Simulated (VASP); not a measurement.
# Si3C4 (P-43m) in VASP: a series of runs

Runs on Si3C4. Level: PBE. Tasks: single point, relaxation of cell and atoms.

Everything below comes from runs of VASP 6.6.1. Logs are shortened: lines on timing, memory, paths and dates and some standing lists are left out, and cuts for length are marked.

**1. The cell of the first run**

The structure is cubic, space group P-43m (No. 215). The conventional cell has a = 4.422 Å, b = 4.422 Å, c = 4.422 Å, α = 90.00°, β = 90.00°, γ = 90.00°. Within 2.5 Å of Si (site symmetry -42m) lie 4 C at 1.86 Å. Within 2.5 Å of C (site symmetry 3m) lie 3 Si at 1.86 Å.

**2. Single point, PBE**

INCAR reads:

```
PREC     = Accurate       # precision mode
ENCUT    = 600            # plane-wave cutoff, eV
EDIFF    = 1E-6           # SCF threshold, eV
ISMEAR   = 0              # smearing method
SIGMA    = 0.2            # smearing width, eV
LREAL    = False          # projectors in reciprocal space
LASPH    = True           # aspherical terms in the spheres
NELM     = 120            # most SCF steps
ALGO     = Normal         # electronic algorithm
ISIF     = 2              # what is computed and relaxed
LWAVE    = False          # write WAVECAR
LCHARG   = False          # write CHGCAR
GGA      = PE             # functional
NBANDS   = 23             # bands
GGA_COMPAT= False
```

KPOINTS reads:

```
Automatic mesh
0
Gamma
  4 4 4
```

POSCAR reads:

```
Si3C4
1.0
    4.4218589971      0.0000000000      0.0000000000
    0.0000000000      4.4218589971      0.0000000000
    0.0000000000      0.0000000000      4.4218589971
Si C
3 4
Direct
    0.5000000000      0.0000000000      0.5000000000
    0.0000000000      0.5000000000      0.5000000000
    0.5000000000      0.5000000000      0.0000000000
    0.7263973430      0.7263973430      0.2736026570
    0.2736026570      0.2736026570      0.2736026570
    0.7263973430      0.2736026570      0.7263973430
    0.2736026570      0.7263973430      0.7263973430
```

Potentials or basis: VASP PAW PBE potentials, release 64 (Si, C).

Launch:

```sh
$ cat potpaw_PBE.64/Si/POTCAR potpaw_PBE.64/C/POTCAR > POTCAR
$ mpirun -np 1 vasp_std > vasp.out
```

OUTCAR:

```text
PREC = Accurate
   ENCUT = 600
   EDIFF = 1E-6
   ISMEAR = 0
   LREAL = False
   LASPH = True
   NELM = 120
   ISIF = 2
   GGA = PE

 ion  position               nearest neighbor table
   1  0.500  0.000  0.500-   4 1.86   5 1.86   6 1.86   7 1.86   2 3.13   3 3.13   3 3.13   2 3.13
                             3 3.13   3 3.13   2 3.13   2 3.13
   2  0.000  0.500  0.500-   4 1.86   5 1.86   6 1.86   7 1.86   1 3.13   3 3.13   3 3.13   1 3.13
                             1 3.13   3 3.13   3 3.13   1 3.13
   3  0.500  0.500  0.000-   4 1.86   5 1.86   6 1.86   7 1.86   1 3.13   2 3.13   1 3.13   2 3.13
                             1 3.13   1 3.13   2 3.13   2 3.13
   4  0.726  0.726  0.274-   1 1.86   2 1.86   3 1.86
   5  0.274  0.274  0.274-   1 1.86   2 1.86   3 1.86
   6  0.726  0.274  0.726-   1 1.86   2 1.86   3 1.86
   7  0.274  0.726  0.726-   1 1.86   2 1.86   3 1.86

  LATTYP: Found a simple cubic cell.
 ALAT       =     4.4218589971

  Lattice vectors:

 A1 = (   4.4218589971,   0.0000000000,   0.0000000000)
 A2 = (   0.0000000000,   4.4218589971,   0.0000000000)
 A3 = (   0.0000000000,   0.0000000000,   4.4218589971)

Analysis of symmetry for initial positions (statically):
=====================================================================
 Subroutine PRICEL returns:
 Original cell was already a primitive cell.

 Routine SETGRP: Setting up the symmetry group for a
 simple cubic supercell.

 Subroutine GETGRP returns: Found 24 space group operations
 (whereof 24 operations were pure point group operations)
 out of a pool of 48 trial point group operations.

The static configuration has the point symmetry T_d .

Analysis of symmetry for dynamics (positions and initial velocities):
=====================================================================
 Subroutine PRICEL returns:
 Original cell was already a primitive cell.

 Routine SETGRP: Setting up the symmetry group for a
 simple cubic supercell.

 Subroutine GETGRP returns: Found 24 space group operations
 (whereof 24 operations were pure point group operations)
 out of a pool of 48 trial point group operations.

The dynamic configuration has the point symmetry T_d .

 Subroutine INISYM returns: Found 24 space group operations
 (whereof 24 operations are pure point group operations),
 and found     1 'primitive' translations

----------------------------------------------------------------------------------------

                                     Primitive cell

  volume of cell :      86.4599

  direct lattice vectors                    reciprocal lattice vectors
     4.421858997  0.000000000  0.000000000     0.226149228  0.000000000  0.000000000
     0.000000000  4.421858997  0.000000000     0.000000000  0.226149228  0.000000000
     0.000000000  0.000000000  4.421858997     0.000000000  0.000000000  0.226149228

  length of vectors
     4.421858997  4.421858997  4.421858997     0.226149228  0.226149228  0.226149228

  position of ions in fractional coordinates (direct lattice)
     0.500000000  0.000000000  0.500000000
     0.000000000  0.500000000  0.500000000
     0.500000000  0.500000000  0.000000000
     0.726397343  0.726397343  0.273602657
     0.273602657  0.273602657  0.273602657
     0.726397343  0.273602657  0.726397343
     0.273602657  0.726397343  0.726397343

  ion indices of the primitive-cell ions
   primitive index   ion index
                 1           1
                 2           2
                 3           3
                 4           4
                 5           5
                 6           6
                 7           7

----------------------------------------------------------------------------------------

 KPOINTS: Automatic mesh

Automatic generation of k-mesh.
 Grid dimensions read from file:
 generate k-points for:    4    4    4

 Generating k-lattice:

  Cartesian coordinates                     Fractional coordinates (reciprocal lattice)
     0.056537307  0.000000000  0.000000000     0.250000000  0.000000000  0.000000000
     0.000000000  0.056537307  0.000000000     0.000000000  0.250000000  0.000000000
     0.000000000  0.000000000  0.056537307     0.000000000  0.000000000  0.250000000

  Length of vectors
     0.056537307  0.056537307  0.056537307

  Shift w.r.t. Gamma in fractional coordinates (k-lattice)
     0.000000000  0.000000000  0.000000000

 Subroutine IBZKPT returns following result:
 ===========================================

 Found     10 irreducible k-points:

 Following reciprocal coordinates:
            Coordinates               Weight
  0.000000  0.000000  0.000000      1.000000
  0.250000  0.000000  0.000000      6.000000
  0.500000  0.000000  0.000000      3.000000
  0.250000  0.250000  0.000000     12.000000
  0.500000  0.250000  0.000000     12.000000
  0.500000  0.500000  0.000000      3.000000
  0.250000  0.250000  0.250000      8.000000
  0.500000  0.250000  0.250000     12.000000
  0.500000  0.500000  0.250000      6.000000
  0.500000  0.500000  0.500000      1.000000
   k-points           NKPTS =     10   k-points in BZ     NKDIM =     10   number of bands    NBANDS=     23
   number of dos      NEDOS =    301   number of ions     NIONS =      7
   total plane-waves  NPLWV =  46656
   dimension x,y,z NGX =    36 NGY =   36 NGZ =   36
   dimension x,y,z NGXF=    72 NGYF=   72 NGZF=   72
   ions per type =               3   4
   NGX,Y,Z   is equivalent  to a cutoff of  13.53, 13.53, 13.53 a.u.
   NGXF,Y,Z  is equivalent  to a cutoff of  27.07, 27.07, 27.07 a.u.
 SYSTEM =  unknown system
   PREC   = accura    normal or accurate (medium, high low for compatibility)
   ISTART =      0    job   : 0-new  1-cont  2-samecut
   ICHARG =      2    charge: 1-file 2-atom 10-const
   ISPIN  =      1    spin polarized calculation?
   LNONCOLLINEAR =      F non collinear calculations
   LSORBIT =      F    spin-orbit coupling
   LASPH  =      T    aspherical Exc in radial PAW
   ENCUT  =  600.0 eV  44.10 Ry    6.64 a.u.   8.83  8.83  8.83*2*pi/ulx,y,z
   NELM   =    120;   NELMIN=  2; NELMDL= -5     # of ELM steps
   EDIFF  = 0.1E-05   stopping-criterion for ELM
   LREAL  =      F    real-space projection
   EDIFFG = 0.1E-04   stopping-criterion for IOM
   NSW    =      0    number of steps for IOM
   IBRION =     -1    ionic relax: 0-MD 1-quasi-New 2-CG
   NFREE  =      0    steps in history (QN), initial steepest desc. (CG)
   ISIF   =      2    stress and relaxation
   ISYM   =      2    0-nonsym 1-usesym 2-fastsym
   POTIM  = 0.5000    time-step for ionic-motion
   TEBEG  =    0.0;   TEEND  =   0.0 temperature during run
   PSTRESS=    0.0 pullay stress
   NELECT =      28.0000    total number of electrons
   NUPDOWN=      -1.0000    fix difference up-down
   EMIN   =  10.00;   EMAX   =-10.00  energy-range for DOS
   EFERMI =   0.00;   METHOD = LEGACY
   ISMEAR =     0;   SIGMA  =   0.20  broadening in eV -4-tet -1-fermi 0-gaus
   EFERMI_NEDOS =   21; number of points for ismear=-14 and -15
   IALGO  =     38    algorithm
   IMIX   =      4    mixing-type and parameters
     AMIX     =   0.40;   BMIX     =  1.00
     AMIX_MAG =   1.60;   BMIX_MAG =  1.00
  volume/ion in A,a.u.               =      12.35        83.35
  Fermi-wavevector in a.u.,A,eV,Ry     =   1.124232  2.124490 17.196371  1.263898
  Thomas-Fermi vector in A             =   2.260903
   LORBIT       =      0    0 simple, 1 ext, 2 COOP (PROOUT), +10 PAW based schemes
   GGA     = PE    functional components
   LHFCALC =     F    Hartree Fock is set to
   AEXX    =    0.0000 exact exchange contribution
   IVDW    =     0    specifies the selected vdW correction
   LEPSILON=     F    determine dielectric tensor
   LRPA    =     F    only Hartree local field effects (RPA)
 non-spin polarized calculation
 Gauss-broadening in eV      SIGMA  =   0.20
  energy-cutoff  :      600.00
  volume of cell :       86.46
 maximum number of plane-waves:      2897
 NGX is ok and might be reduce to    36

 number of electron      27.9999999 magnetization

 Free energy of the ion-electron system (eV)
  ---------------------------------------------------
  ext. energy  EPLUGINS =         0.00000000
  ---------------------------------------------------
  free energy    TOTEN  =       -48.06236020 eV

  energy without entropy =      -48.01070519  energy(sigma->0) =      -48.03653269

 E-fermi :   5.8591     XC(G=0): -10.2757

 val. band max:        5.5316540436   @ k =   0.2500   0.0000   0.0000
 cond. band min:       5.9169145614   @ k =   0.5000   0.5000   0.2500
 fundamental gap:      0.3852605179
 Fermi energy:         5.8590572754

 k-point     1 :       0.0000    0.0000    0.0000
  band No.  band energies     occupation
      1      -9.4847      2.00000
      2      -4.7749      2.00000
      3      -4.7749      2.00000
      4      -4.7749      2.00000
      5      -2.5304      2.00000
      6      -2.5304      2.00000
[... 15 lines left out ...]
     22      11.1429      0.00000
     23      14.2886      0.00000

 k-point     2 :       0.2500    0.0000    0.0000
  band No.  band energies     occupation
      1      -9.1637      2.00000
      2      -6.0473      2.00000
      3      -4.6957      2.00000
      4      -4.6957      2.00000
      5      -2.3429      2.00000
      6      -1.1871      2.00000
[... 15 lines left out ...]
     22      12.5068      0.00000
     23      14.6265      0.00000

 k-point     3 :       0.5000    0.0000    0.0000
  band No.  band energies     occupation
      1      -8.6116      2.00000
      2      -7.1588      2.00000
      3      -4.6110      2.00000
      4      -4.6110      2.00000
      5      -2.1130      2.00000
      6       0.5387      2.00000
[... 15 lines left out ...]
     22      14.5739      0.00000
     23      14.5739      0.00000
[... 131 lines left out ...]
 k-point     9 :       0.5000    0.5000    0.2500
  band No.  band energies     occupation
      1      -7.2815      2.00000
      2      -6.5707      2.00000
      3      -6.5707      2.00000
      4      -5.3645      2.00000
      5      -1.8238      2.00000
      6      -1.4995      2.00000
[... 15 lines left out ...]
     22      12.8601      0.00000
     23      13.5495      0.00000

 k-point    10 :       0.5000    0.5000    0.5000
  band No.  band energies     occupation
      1      -6.3944      2.00000
      2      -6.3944      2.00000
      3      -6.3944      2.00000
      4      -6.3753      2.00000
      5      -2.2072      2.00000
      6      -2.2072      2.00000
[... 15 lines left out ...]
     22      12.3632      0.00000
     23      14.4082      0.00000

------------------------ aborting loop because EDIFF is reached ----------------------------------------

  FORCE on cell =-STRESS in cart. coord.  units (eV):
  Direction    XX          YY          ZZ          XY          YZ          ZX
  --------------------------------------------------------------------------------------
  -------------------------------------------------------------------------------------
  Total       -0.2293737     -0.2293737     -0.2293737     -0.0000000     -0.0000000      0.0000000
  in kB       -4.2504949     -4.2504949     -4.2504949     -0.0000000     -0.0000000      0.0000000
  external PRESSURE =      -4.2504949 kB  Pullay stress =       0.0000000 kB

 VOLUME and BASIS-vectors are now :
 -----------------------------------------------------------------------------
  energy-cutoff  :      600.00
  volume of cell :       86.46
      direct lattice vectors                 reciprocal lattice vectors
     4.421858997  0.000000000  0.000000000     0.226149228  0.000000000  0.000000000
     0.000000000  4.421858997  0.000000000     0.000000000  0.226149228  0.000000000
     0.000000000  0.000000000  4.421858997     0.000000000  0.000000000  0.226149228

 POSITION                                       TOTAL-FORCE (eV/Angst)
 -----------------------------------------------------------------------------------
      2.21093      0.00000      2.21093        -0.000000     -0.000000     -0.000000
      0.00000      2.21093      2.21093        -0.000000     -0.000000     -0.000000
      2.21093      2.21093      0.00000        -0.000000     -0.000000     -0.000000
      3.21203      3.21203      1.20983         0.000267      0.000267     -0.000267
      1.20983      1.20983      1.20983        -0.000267     -0.000267     -0.000267
      3.21203      1.20983      3.21203         0.000267     -0.000267      0.000267
      1.20983      3.21203      3.21203        -0.000267      0.000267      0.000267
 -----------------------------------------------------------------------------------
    total drift:                               -0.000000     -0.000000      0.000000

  FREE ENERGIE OF THE ION-ELECTRON SYSTEM (eV)
  ---------------------------------------------------
  free  energy   TOTEN  =       -48.0623601956 eV

  energy  without entropy=      -48.0107051886  energy(sigma->0) =      -48.03653269
```

It took 29 s on 1 thread of Intel Xeon (Emerald Rapids), shared host; peak memory 0.2 GiB.

Results:

```yaml
Free_energy: -48.0624 eV
Pressure: -0.4 GPa
Band_gap_on_the_k_mesh: zero (bands 14 and 15 overlap by 0.51 eV)
```

Caveat: semilocal functionals underestimate gaps, and a narrow one can read as zero.

**3. Relaxation of cell and atoms, PBE**

This run uses another cell than the first one, of 12.59 Å³/atom.

INCAR reads:

```
PREC     = Accurate       # precision mode
ENCUT    = 600            # plane-wave cutoff, eV
EDIFF    = 1E-7           # SCF threshold, eV
ISMEAR   = 0              # smearing method
SIGMA    = 0.2            # smearing width, eV
LREAL    = False          # projectors in reciprocal space
LASPH    = True           # aspherical terms in the spheres
NELM     = 120            # most SCF steps
ALGO     = Normal         # electronic algorithm
ISIF     = 3              # what is computed and relaxed
LWAVE    = False          # write WAVECAR
LCHARG   = False          # write CHGCAR
GGA      = PE             # functional
IBRION   = 2              # ionic algorithm
NSW      = 36             # ionic steps
EDIFFG   = -0.08          # ionic threshold
GGA_COMPAT= False        
NELMIN   = 4
```

KPOINTS reads:

```
regular mesh
0
Gamma
  4 4 4
```

POSCAR reads:

```
Si3C4
1.0
    4.4500000000      0.0000000000      0.0000000000
    0.0000000000      4.4500000000      0.0000000000
    0.0000000000      0.0000000000      4.4500000000
Si C
3 4
Direct
    0.5000000000      0.0000000000      0.5000000000
    0.0000000000      0.5000000000      0.5000000000
    0.5000000000      0.5000000000      0.0000000000
    0.7500000000      0.7500000000      0.2500000000
    0.2500000000      0.2500000000      0.2500000000
    0.7500000000      0.2500000000      0.7500000000
    0.2500000000      0.7500000000      0.7500000000
```

Potentials or basis: VASP PAW PBE potentials, release 64 (Si, C).

Launch:

```sh
$ cat potpaw_PBE.64/Si/POTCAR potpaw_PBE.64/C/POTCAR > POTCAR
$ mpirun -np 1 vasp_std > vasp.out
```

Wall time 46 s (1 thread of Intel Xeon 8481C, shared host); peak memory 0.21 GiB.

Results (log left out):

```
Free energy                           : -48.0637 eV
Relaxed volume                        : 12.28 Å³/atom
Relaxed cell                          : a = 4.414 Å, b = 4.414 Å, c = 4.414 Å, α = 90.00°, β = 90.00°, γ = 90.00°
Space group after relaxing (to 0.1 Å) : P-43m (No. 215)
Energy gained by relaxing             : 117.8 meV/atom
Ionic steps                           : 5
Pressure after relaxing               : 0.1 GPa
Band gap on the k mesh                : zero (bands 14 and 15 overlap by 0.52 eV)
```

Step by step:
```tsv
step	energy change (eV)	largest force (eV/Å)	pressure (GPa)	volume (Å³)
1	0.0000	2.0305	-12.31	88.12
2	-0.2794	0.1063	19.68	76.36
3	-0.5455	0.8587	4.16	80.90
4	-0.7236	0.5314	2.47	83.01
5	-0.8248	0.0471	0.09	85.98
```

Final structure:
```cif
data_structure
_symmetry_space_group_name_H-M 'P 1'
_symmetry_Int_Tables_number 1
_cell_length_a 4.4137
_cell_length_b 4.4137
_cell_length_c 4.4137
_cell_angle_alpha 90.000
_cell_angle_beta 90.000
_cell_angle_gamma 90.000
_cell_volume 85.98
loop_
_atom_site_label
_atom_site_type_symbol
_atom_site_fract_x
_atom_site_fract_y
_atom_site_fract_z
_atom_site_occupancy
Si1 Si 0.50000 0.00000 0.50000 1
Si2 Si 0.00000 0.50000 0.50000 1
Si3 Si 0.50000 0.50000 0.00000 1
C1 C 0.72742 0.72742 0.27258 1
C2 C 0.27258 0.27258 0.27258 1
C3 C 0.72742 0.27258 0.72742 1
C4 C 0.27258 0.72742 0.72742 1
```

Levels at points of the mesh, in eV from the Fermi level:
```tsv
k point	band 11	band 12	band 13	band 14	band 15	band 16	band 17	band 18
(0.00, 0.00, 0.00)	-2.89	-2.89	-2.89	0.48	0.48	0.48	2.69	2.69
(0.50, 0.00, 0.00)	-2.73	-2.73	-2.28	-1.58	0.31	0.31	3.96	5.48
(0.50, 0.50, 0.00)	-2.79	-2.74	-1.61	-0.90	0.34	0.34	4.98	4.98
(0.50, 0.50, 0.50)	-1.85	-1.85	-1.85	0.61	0.61	0.61	5.13	5.13
```

Caveat: semilocal functionals underestimate gaps, and a narrow one can read as zero.

The gap in the log of VASP goes by the Fermi energy; the results here count the filled bands.